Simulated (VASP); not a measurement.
Input of a VASP 6.6.1 run:

Contents of INCAR:

```
SYSTEM = Li2O
ALGO     = Normal         ! electronic algorithm
EDIFF    = 1E-6           ! SCF threshold, eV
ENCUT    = 750            ! plane-wave cutoff, eV
GGA      = PE             ! functional
GGA_COMPAT= .False.      
ISIF     = 2              ! what is computed and relaxed
ISMEAR   = 0              ! smearing method
LASPH    = .True.         ! aspherical terms in the spheres
LCHARG   = .False.        ! write CHGCAR
LREAL    = .False.        ! projectors in reciprocal space
LWAVE    = .False.        ! write WAVECAR
NBANDS   = 13             ! bands
NELM     = 120            ! most SCF steps
PREC     = Accurate       ! precision mode
SIGMA    = 0.01           ! smearing width, eV
```

The input KPOINTS:

```
k-points
0
Gamma
  3 3 3
  0 0 0
```

The input POSCAR:

```
Li2O
1.0
    0.0000000000      2.2728699200      2.2728699200
    2.2728699200      0.0000000000      2.2728699200
    2.2728699200      2.2728699200      0.0000000000
O Li
1 2
Direct
    0.0000000000      0.0000000000      0.0000000000
    0.2500000000      0.2500000000      0.2500000000
    0.7500000000      0.7500000000      0.7500000000
```

Potentials or basis: VASP PAW PBE potentials, release 64 (O, Li_sv).

Run with:

```console
$ cat potpaw_PBE.64/O/POTCAR potpaw_PBE.64/Li_sv/POTCAR > POTCAR
$ mpirun -np 1 vasp_std > vasp.out
```

Problem. What does it give for the band gap on the k mesh?

Solution. 5.62 eV, direct.

Problem. Estimate the pressure.

Solution. 4.5 GPa.

Caveat: the k points lie up to 0.80 Å⁻¹ apart. PBE gaps usually lie below the measured ones, often by a third to a half.

Time and hardware: the PBE single point behind this (3 atoms in its input) took 2.8 s of wall time on one MPI rank of Intel Xeon 6975P-C (Granite Rapids). The host was shared with other jobs.
